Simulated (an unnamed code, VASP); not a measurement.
# B: VASP beside the unnamed code

```
B
1.0
     2.86278    0.00000    0.00000
    -1.43139    2.47924    0.00000
     0.00000    0.00000    5.65131
B
6
Cartesian
  0.0000 1.6528 1.4128
  0.0000 1.6528 4.2385
  -1.4314 2.4792 2.8257
  0.0000 0.0000 0.0000
  1.4314 0.8264 1.4128
  1.4314 0.8264 4.2385
```

Alike in both runs: task single point; functional PBE; k mesh 9 × 9 × 4; occupations gaussian, width 0.1 eV; no spin polarisation.

|  | VASP | unnamed code |
| --- | --- | --- |
| version | VASP 6.6.1 | unnamed code |
| potentials or method | VASP PAW PBE potentials, release 64 (B) | scalar-relativistic, plane waves, PAW |
| plane-wave cutoff (eV) | 520 | 420 |
| valence electrons in the cell | 18 | 18 |

VASP gave:

```
gap on the k mesh at the Fermi level (eV)                     : none
pressure (GPa)                                                : -0.2
traceless stress, the component that is largest in VASP (GPa) : 0.40
```

Q: What did the unnamed code give for the same quantities?

A: gap on the k mesh at the Fermi level (eV): none; pressure (GPa): -0.2; traceless stress, the component that is largest in VASP (GPa): 0.49.

A gap of «none» marks a metal or a gap that the smearing closes. With one functional, cell and mesh, what is left measures potentials, basis and numerics.
